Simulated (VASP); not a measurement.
# HfB2 (P6/mmm) in VASP: further runs

Runs on HfB2. Level: LDA. Tasks: single point.

All numbers are computed with VASP 6.6.1; they aren't measurements. Logs are shortened: lines on timing, memory, paths and dates and some standing lists are left out, and cuts for length are marked.

## 1. The cell of the first run

The structure is hexagonal, space group P6/mmm (No. 191). The conventional cell has a = 3.074 Å, b = 3.074 Å, c = 3.383 Å, α = 90.00°, β = 90.00°, γ = 120.00°. Hf (site symmetry 6/mmm) has 12 B at 2.45 Å and 6 Hf at 3.07 Å within 3.2 Å. Within 2.5 Å of B (site symmetry -6m2) lie 3 B at 1.77 Å and 6 Hf at 2.45 Å.

## 2. Single point, LDA (9.23 Å³/atom)

Input file INCAR:

```
SYSTEM = HfB2
  ALGO = Normal
  EDIFF = 1E-6
  ENCUT = 500
  GGA = CA
  GGA_COMPAT = .FALSE.
  ISIF = 2
  ISMEAR = 0
  LASPH = .TRUE.
  LCHARG = .FALSE.
  LREAL = .FALSE.
  LWAVE = .FALSE.
  NBANDS = 15
  NELM = 120
  PREC = Accurate
  SIGMA = 0.1
```

Input file KPOINTS:

```
k-points
0
G
  15 15 12
  0 0 0
```

Input file POSCAR:

```
HfB2
1.0
    3.0740513871      0.0000000000      0.0000000000
   -1.5370256936      2.6622065938      0.0000000000
    0.0000000000      0.0000000000      3.3825695817
Hf B
1 2
Direct
    0.0000000000      0.0000000000      0.0000000000
    0.3333333333      0.6666666667      0.5000000000
    0.6666666667      0.3333333333      0.5000000000
```

Potentials or basis: VASP PAW LDA potentials, release 64 (Hf_pv, B).

On the command line:

```bash
> cat potpaw_LDA.64/Hf_pv/POTCAR potpaw_LDA.64/B/POTCAR > POTCAR
> mpirun -np 1 vasp_std > vasp.out
```

OUTCAR:

```text
SYSTEM = HfB2
   EDIFF = 1E-6
   ENCUT = 500
   GGA = CA
   ISIF = 2
   ISMEAR = 0
   LASPH = .TRUE.
   LREAL = .FALSE.
   NELM = 120
   PREC = Accurate

 ion  position               nearest neighbor table
   1  0.000  0.000  0.000-   2 2.45   3 2.45   2 2.45   3 2.45   3 2.45   3 2.45   2 2.45   2 2.45
                             3 2.45   3 2.45   2 2.45   2 2.45
   2  0.333  0.667  0.500-   3 1.77   3 1.77   3 1.77   1 2.45   1 2.45   1 2.45   1 2.45   1 2.45
                             1 2.45
   3  0.667  0.333  0.500-   2 1.77   2 1.77   2 1.77   1 2.45   1 2.45   1 2.45   1 2.45   1 2.45
                             1 2.45

  LATTYP: Found a hexagonal cell.
 ALAT       =     3.0740513871
 C/A-ratio  =     1.1003620811

  Lattice vectors:

 A1 = (   3.0740513871,   0.0000000000,   0.0000000000)
 A2 = (  -1.5370256936,   2.6622065938,   0.0000000000)
 A3 = (   0.0000000000,   0.0000000000,   3.3825695817)

Analysis of symmetry for initial positions (statically):
=====================================================================
 Subroutine PRICEL returns:
 Original cell was already a primitive cell.

 Routine SETGRP: Setting up the symmetry group for a
 hexagonal supercell.

 Subroutine GETGRP returns: Found 24 space group operations
 (whereof 24 operations were pure point group operations)
 out of a pool of 24 trial point group operations.

The static configuration has the point symmetry D_6h.

Analysis of symmetry for dynamics (positions and initial velocities):
=====================================================================
 Subroutine PRICEL returns:
 Original cell was already a primitive cell.

 Routine SETGRP: Setting up the symmetry group for a
 hexagonal supercell.

 Subroutine GETGRP returns: Found 24 space group operations
 (whereof 24 operations were pure point group operations)
 out of a pool of 24 trial point group operations.

The dynamic configuration has the point symmetry D_6h.

 Subroutine INISYM returns: Found 24 space group operations
 (whereof 24 operations are pure point group operations),
 and found     1 'primitive' translations

----------------------------------------------------------------------------------------

                                     Primitive cell

  volume of cell :      27.6821

  direct lattice vectors                    reciprocal lattice vectors
     3.074051387  0.000000000  0.000000000     0.325303606  0.187814124  0.000000000
    -1.537025694  2.662206594  0.000000000     0.000000000  0.375628249  0.000000000
[... 100 lines left out ...]
   EMIN   =  10.00;   EMAX   =-10.00  energy-range for DOS
   EFERMI =   0.00;   METHOD = LEGACY
   ISMEAR =     0;   SIGMA  =   0.10  broadening in eV -4-tet -1-fermi 0-gaus
   EFERMI_NEDOS =   21; number of points for ismear=-14 and -15
   IALGO  =     38    algorithm
   IMIX   =      4    mixing-type and parameters
     AMIX     =   0.40;   BMIX     =  1.00
     AMIX_MAG =   1.60;   BMIX_MAG =  1.00
  volume/ion in A,a.u.               =       9.23        62.27
  Fermi-wavevector in a.u.,A,eV,Ry     =   1.363688  2.576996 25.301998  1.859644
  Thomas-Fermi vector in A             =   2.490069
   LORBIT       =      0    0 simple, 1 ext, 2 COOP (PROOUT), +10 PAW based schemes
   GGA     = CA    functional components
   LHFCALC =     F    Hartree Fock is set to
   AEXX    =    0.0000 exact exchange contribution
   IVDW    =     0    specifies the selected vdW correction
   LEPSILON=     F    determine dielectric tensor
   LRPA    =     F    only Hartree local field effects (RPA)
 non-spin polarized calculation
 Gauss-broadening in eV      SIGMA  =   0.10
  energy-cutoff  :      500.00
  volume of cell :       27.68
 maximum number of plane-waves:       733
 NGX is ok and might be reduce to    24

 number of electron      16.0000001 magnetization

 Free energy of the ion-electron system (eV)
  ---------------------------------------------------
  ext. energy  EPLUGINS =         0.00000000
  ---------------------------------------------------
  free energy    TOTEN  =       -28.92597756 eV

  energy without entropy =      -28.92484797  energy(sigma->0) =      -28.92541276

 E-fermi :   8.2567     XC(G=0): -13.0548

 val. band max:        8.2257057324   @ k =   0.0667   0.0667   0.4167
 cond. band min:       8.2677492281   @ k =   0.4000   0.1333   0.0000
 fundamental gap:      0.0420434957
 Fermi energy:         8.2566684970

 k-point     1 :       0.0000    0.0000    0.0000
  band No.  band energies     occupation
      1     -22.0193      2.00000
      2     -21.4185      2.00000
      3     -21.4185      2.00000
      4      -5.7107      2.00000
      5       5.0843      2.00000
      6       5.1512      2.00000
      7       5.1512      2.00000
      8       5.6532      2.00000
      9      12.5423      0.00000
     10      12.5423      0.00000
     11      13.2953      0.00000
     12      13.2953      0.00000
     13      13.5381      0.00000
     14      13.5381      0.00000
[... 401 lines left out ...]
      2     -21.8637      2.00000
      3     -21.8301      2.00000
      4      -1.0323      2.00000
      5      -0.3949      2.00000
      6       2.0654      2.00000
      7       4.5029      2.00000
      8       7.1534      2.00000
      9       7.9583      1.99998
     10      11.4478      0.00000
     11      13.1447      0.00000
     12      15.6394      0.00000
     13      18.0708      0.00000
     14      19.1501      0.00000
     15      19.4677      0.00000

 [... further k-points ...]

------------------------ aborting loop because EDIFF is reached ----------------------------------------

  FORCE on cell =-STRESS in cart. coord.  units (eV):
  Direction    XX          YY          ZZ          XY          YZ          ZX
  --------------------------------------------------------------------------------------
  -------------------------------------------------------------------------------------
  Total        1.6401033      1.6401033      1.7648738     -0.0000000      0.0000000     -0.0000000
  in kB       94.9253421     94.9253421    102.1467684     -0.0000000      0.0000000     -0.0000000
  external PRESSURE =      97.3324842 kB  Pullay stress =       0.0000000 kB

 VOLUME and BASIS-vectors are now :
 -----------------------------------------------------------------------------
  energy-cutoff  :      500.00
  volume of cell :       27.68
      direct lattice vectors                 reciprocal lattice vectors
     3.074051387  0.000000000  0.000000000     0.325303606  0.187814124  0.000000000
    -1.537025694  2.662206594  0.000000000     0.000000000  0.375628249  0.000000000
     0.000000000  0.000000000  3.382569582     0.000000000  0.000000000  0.295633239

 POSITION                                       TOTAL-FORCE (eV/Angst)
 -----------------------------------------------------------------------------------
      0.00000      0.00000      0.00000         0.000000      0.000000      0.000000
     -0.00000      1.77480      1.69128         0.000000     -0.000000      0.000000
      1.53703      0.88740      1.69128        -0.000000      0.000000      0.000000
 -----------------------------------------------------------------------------------
    total drift:                               -0.000000      0.000000      0.000000

  FREE ENERGIE OF THE ION-ELECTRON SYSTEM (eV)
  ---------------------------------------------------
  free  energy   TOTEN  =       -28.9259775630 eV

  energy  without entropy=      -28.9248479656  energy(sigma->0) =      -28.92541276
```

It took 46 s on 1 thread of Intel Xeon 8259CL, shared host; peak memory 0.19 GiB.

Results:

```yaml
Free_energy: -28.9260 eV
Pressure: 9.7 GPa
Band_gap_on_the_k_mesh: zero (bands 8 and 9 overlap by 1.04 eV)
```

Caveat: the cell stands under pressure; spin-orbit coupling is left out, which moves the levels of the heavy elements.

[end of part 1 of 2]

The gap in the log of VASP goes by the Fermi energy; the results here count the filled bands.